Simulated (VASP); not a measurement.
# TaN (P-6m2) in VASP: notebook

Runs on TaN. Level: PBEsol+D3(BJ). Tasks: single point.

Everything below comes from runs of VASP 6.6.1. Logs are shortened: lines on timing, memory, paths and dates and some standing lists are left out, and cuts for length are marked.

## 1. The cell of the first run

The structure is hexagonal, space group P-6m2 (No. 187). Conventional cell: a = 2.904 Å, b = 2.904 Å, c = 2.854 Å, α = 90.00°, β = 90.00°, γ = 120.00°. Within 3.0 Å of Ta (site symmetry -6m2) lie 6 N at 2.20 Å and 8 Ta at 2.85 to 2.90 Å. N (site symmetry -6m2) has 6 Ta at 2.20 Å and 8 N at 2.85 to 2.90 Å within 3.0 Å.

## 2. Single point, PBEsol+D3(BJ)

The input, INCAR:

```
SYSTEM = TaN
PREC = Accurate
ENCUT = 600
EDIFF = 1E-6
ISMEAR = 0
SIGMA = 0.1
LREAL = .False.
LASPH = .True.
NELM = 120
ALGO = Normal
ISIF = 2
LWAVE = .False.
LCHARG = .False.
GGA = PS
IVDW = 12
NBANDS = 15
GGA_COMPAT = .False.
```

The input, KPOINTS:

```
Automatic mesh
0
Gamma
  18 18 14
  0 0 0
```

The input, POSCAR:

```
TaN
1.0
    2.9038654943      0.0000000000      0.0000000000
   -1.4519327471      2.5148212873      0.0000000000
    0.0000000000      0.0000000000      2.8537804749
Ta N
1 1
Direct
    0.0000000000      0.0000000000      0.0000000000
    0.3333333333      0.6666666667      0.5000000000
```

Potentials or basis: VASP PAW PBE potentials, release 64 (Ta_pv, N).

Launch:

```console
cat potpaw_PBE.64/Ta_pv/POTCAR potpaw_PBE.64/N/POTCAR > POTCAR
mpirun -np 1 vasp_std > vasp.out
```

OUTCAR:

```text
SYSTEM = TaN
   PREC = Accurate
   ENCUT = 600
   EDIFF = 1E-6
   ISMEAR = 0
   LREAL = .False.
   LASPH = .True.
   NELM = 120
   ISIF = 2
   GGA = PS
   IVDW = 12
 IVDW          = 12

 ion  position               nearest neighbor table
   1  0.000  0.000  0.000-   2 2.20   2 2.20   2 2.20   2 2.20   2 2.20   2 2.20
   2  0.333  0.667  0.500-   1 2.20   1 2.20   1 2.20   1 2.20   1 2.20   1 2.20

  LATTYP: Found a hexagonal cell.
 ALAT       =     2.9038654943
 C/A-ratio  =     0.9827522936

  Lattice vectors:

 A1 = (   2.9038654943,   0.0000000000,   0.0000000000)
 A2 = (  -1.4519327471,   2.5148212873,   0.0000000000)
 A3 = (   0.0000000000,   0.0000000000,   2.8537804749)

Analysis of symmetry for initial positions (statically):
=====================================================================
 Subroutine PRICEL returns:
 Original cell was already a primitive cell.

 Routine SETGRP: Setting up the symmetry group for a
 hexagonal supercell.

 Subroutine GETGRP returns: Found 12 space group operations
 (whereof 12 operations were pure point group operations)
 out of a pool of 24 trial point group operations.

The static configuration has the point symmetry D_3h.

Analysis of symmetry for dynamics (positions and initial velocities):
=====================================================================
 Subroutine PRICEL returns:
 Original cell was already a primitive cell.

 Routine SETGRP: Setting up the symmetry group for a
 hexagonal supercell.

 Subroutine GETGRP returns: Found 12 space group operations
 (whereof 12 operations were pure point group operations)
 out of a pool of 24 trial point group operations.

The dynamic configuration has the point symmetry D_3h.

 Subroutine INISYM returns: Found 12 space group operations
 (whereof 12 operations are pure point group operations),
 and found     1 'primitive' translations

----------------------------------------------------------------------------------------

                                     Primitive cell

  volume of cell :      20.8403

  direct lattice vectors                    reciprocal lattice vectors
     2.903865494  0.000000000  0.000000000     0.344368567  0.198821285  0.000000000
    -1.451932747  2.514821287  0.000000000     0.000000000  0.397642570  0.000000000
     0.000000000  0.000000000  2.853780475     0.000000000  0.000000000  0.350412377

  length of vectors
     2.903865494  2.903865494  2.853780475     0.397642570  0.397642570  0.350412377

  position of ions in fractional coordinates (direct lattice)
     0.000000000  0.000000000  0.000000000
     0.333333333  0.666666667  0.500000000

  ion indices of the primitive-cell ions
[... 89 lines left out ...]
   EFERMI =   0.00;   METHOD = LEGACY
   ISMEAR =     0;   SIGMA  =   0.10  broadening in eV -4-tet -1-fermi 0-gaus
   EFERMI_NEDOS =   21; number of points for ismear=-14 and -15
   IALGO  =     38    algorithm
   IMIX   =      4    mixing-type and parameters
     AMIX     =   0.40;   BMIX     =  1.00
     AMIX_MAG =   1.60;   BMIX_MAG =  1.00
  volume/ion in A,a.u.               =      10.42        70.32
  Fermi-wavevector in a.u.,A,eV,Ry     =   1.499041  2.832776 30.573966  2.247123
  Thomas-Fermi vector in A             =   2.610722
   LORBIT       =      0    0 simple, 1 ext, 2 COOP (PROOUT), +10 PAW based schemes
   GGA     = PS    functional components
   LHFCALC =     F    Hartree Fock is set to
   AEXX    =    0.0000 exact exchange contribution
   IVDW    =    12    specifies the selected vdW correction
   LEPSILON=     F    determine dielectric tensor
   LRPA    =     F    only Hartree local field effects (RPA)
 non-spin polarized calculation
 Gauss-broadening in eV      SIGMA  =   0.10
  energy-cutoff  :      600.00
  volume of cell :       20.84
 maximum number of plane-waves:       711
 NGX is ok and might be reduce to    24

 number of electron      15.9999999 magnetization

 Free energy of the ion-electron system (eV)
  ---------------------------------------------------
  ext. energy  EPLUGINS =         0.00000000
  ---------------------------------------------------
  free energy    TOTEN  =       -23.79570629 eV

  energy without entropy =      -23.79545957  energy(sigma->0) =      -23.79558293

 E-fermi :   8.4133     XC(G=0): -13.6896

 val. band max:        8.3702469709   @ k =   0.0000   0.0000   0.4286
 cond. band min:       8.4443977320   @ k =   0.0556   0.0000   0.5000
 fundamental gap:      0.0741507612
 Fermi energy:         8.4133316172

 k-point     1 :       0.0000    0.0000    0.0000
  band No.  band energies     occupation
      1     -26.2392      2.00000
      2     -25.9494      2.00000
      3     -25.9494      2.00000
      4      -9.5464      2.00000
      5       3.7452      2.00000
      6       3.7452      2.00000
      7       4.0568      2.00000
      8       5.4899      2.00000
      9      10.9298      0.00000
     10      12.1938      0.00000
     11      12.1938      0.00000
     12      12.6184      0.00000
     13      12.6184      0.00000
     14      21.6721      0.00000
[... 401 lines left out ...]
      2     -26.2951      2.00000
      3     -26.0732      2.00000
      4      -7.0662      2.00000
      5       0.1533      2.00000
      6       3.1317      2.00000
      7       4.0747      2.00000
      8       6.0845      2.00000
      9      10.8144      0.00000
     10      11.6611      0.00000
     11      13.2517      0.00000
     12      14.7440      0.00000
     13      17.4068      0.00000
     14      20.9851      0.00000
     15      21.9808      0.00000

 [... further k-points ...]

------------------------ aborting loop because EDIFF is reached ----------------------------------------

 Edisp (eV)   -0.95022

 E8    (eV) :    -0.6597

  FORCE on cell =-STRESS in cart. coord.  units (eV):
  Direction    XX          YY          ZZ          XY          YZ          ZX
  --------------------------------------------------------------------------------------
  -------------------------------------------------------------------------------------
  Total       0.10502     0.10502     0.13912     0.00000    -0.00000     0.00000
  in kB       8.07415     8.07415    10.69529     0.00000    -0.00000     0.00000
  external pressure =        8.95 kB  Pullay stress =        0.00 kB

 VOLUME and BASIS-vectors are now :
 -----------------------------------------------------------------------------
  energy-cutoff  :      600.00
  volume of cell :       20.84
      direct lattice vectors                 reciprocal lattice vectors
     2.903865494  0.000000000  0.000000000     0.344368567  0.198821285  0.000000000
    -1.451932747  2.514821287  0.000000000     0.000000000  0.397642570  0.000000000
     0.000000000  0.000000000  2.853780475     0.000000000  0.000000000  0.350412377

 POSITION                                       TOTAL-FORCE (eV/Angst)
 -----------------------------------------------------------------------------------
      0.00000      0.00000      0.00000         0.000000      0.000000      0.000000
     -0.00000      1.67655      1.42689        -0.000000     -0.000000      0.000000
 -----------------------------------------------------------------------------------
    total drift:                                0.000000     -0.000000     -0.000000

  FREE ENERGIE OF THE ION-ELECTRON SYSTEM (eV)
  ---------------------------------------------------
  free  energy   TOTEN  =       -24.7459262401 eV

  energy  without entropy=      -24.7456795250  energy(sigma->0) =      -24.74580288
```

OSZICAR:

```text
N       E                     dE             d eps       ncg     rms          rms(c)
DAV:   1     0.104128118382E+03    0.10413E+03   -0.93516E+03  8880   0.124E+03
DAV:   2    -0.227587083464E+02   -0.12689E+03   -0.11998E+03 10602   0.333E+02
DAV:   3    -0.260938273278E+02   -0.33351E+01   -0.33138E+01 10322   0.532E+01
DAV:   4    -0.261078816204E+02   -0.14054E-01   -0.14052E-01 11330   0.370E+00
DAV:   5    -0.261079447930E+02   -0.63173E-04   -0.63171E-04 10448   0.237E-01    0.254E+01
DAV:   6    -0.238812920078E+02    0.22267E+01   -0.34436E+00 11731   0.230E+01    0.109E+01
DAV:   7    -0.238303438914E+02    0.50948E-01   -0.58621E-01  9433   0.596E+00    0.734E+00
DAV:   8    -0.238038340705E+02    0.26510E-01   -0.13719E-01 11134   0.315E+00    0.162E+00
DAV:   9    -0.237957927793E+02    0.80413E-02   -0.16279E-02 10364   0.109E+00    0.180E-01
DAV:  10    -0.237957879927E+02    0.47866E-05   -0.11575E-03 11071   0.395E-01    0.102E-01
DAV:  11    -0.237957058042E+02    0.82188E-04   -0.10931E-04 10679   0.118E-01    0.103E-02
DAV:  12    -0.237957063468E+02   -0.54255E-06   -0.13720E-05  9454   0.330E-02    0.578E-03
DAV:  13    -0.237957062874E+02    0.59393E-07   -0.34400E-08  4846   0.210E-03
   1 F= -.24745926E+02 E0= -.24745803E+02  d E =-.246715E-03
```

Wall time 49 s (1 thread of Intel Xeon 8481C, shared host); peak memory 0.24 GiB.

What came out:

```yaml
Free_energy: -24.7459 eV
Pressure: 0.9 GPa
Band_gap_on_the_k_mesh: zero (bands 8 and 9 overlap by 0.35 eV)
Dispersion_energy_per_atom: -0.475 eV
```

Levels at points of the mesh, in eV from the Fermi level:
```csv
k point,band 6,band 7,band 8,band 9,band 10,band 11
"(0.00, 0.00, 0.00)",-4.67,-4.36,-2.92,2.52,3.78,3.78
"(0.50, 0.00, 0.00)",-5.35,-3.61,-3.18,3.15,4.29,5.43
"(0.00, 0.00, 0.50)",-3.82,-3.82,-0.08,-0.08,2.55,3.44
"(0.50, 0.00, 0.50)",-6.30,-5.85,-0.25,4.43,5.67,6.40
```

Caveat: the PAW data sets were made with another functional, which shifts forces and pressure a little; spin-orbit coupling is left out, which moves the levels of the heavy elements.

[end of part 1 of 2]

The gap in the log of VASP goes by the Fermi energy; the results here count the filled bands.